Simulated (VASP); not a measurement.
Si30Sb (a cell with a defect), 31 atoms in the cell. The cell holds a defect, 31 atoms: a = 9.474 Å, b = 9.474 Å, c = 9.474 Å, α = 109.47°, β = 109.47°, γ = 109.47°. 

```yaml
Program: VASP 6.6.1
Task: single point
Functional: r2SCAN
Potentials_or_basis: VASP PAW PBE potentials, release 64 (Si, Sb)
Cutoff: 440 eV
k_mesh: 1 × 1 × 1, shifted
Occupations: fermi-dirac, width 0.01 eV
Spin: no spin polarisation
Dipole_correction: no
Charge: -1
Further_INCAR_settings: LREAL = Auto; ALGO = Normal; EDIFF = 1e-06; NBANDS = 84; NELECT = 126.0
```

Potentials or basis: VASP PAW PBE potentials, release 64 (Si, Sb).

Launch:

```sh
$ cat potpaw_PBE.64/Si/POTCAR potpaw_PBE.64/Sb/POTCAR > POTCAR
$ cp INCAR.step1 INCAR
$ mpirun -np 1 vasp_std > vasp.out
$ cp INCAR.step2 INCAR
$ mpirun -np 1 vasp_std > vasp.out
```

Hardware: 1 thread of Intel(R) Xeon(R) Processor (Emerald Rapids), with other jobs on the host.

Q: How long does it take, and how much memory?

A: Wall time 7.7 min on 1 thread of Intel(R) Xeon(R) Processor (Emerald Rapids), with other jobs on the host, peak memory 0.77 GiB. Counts: k points 1.
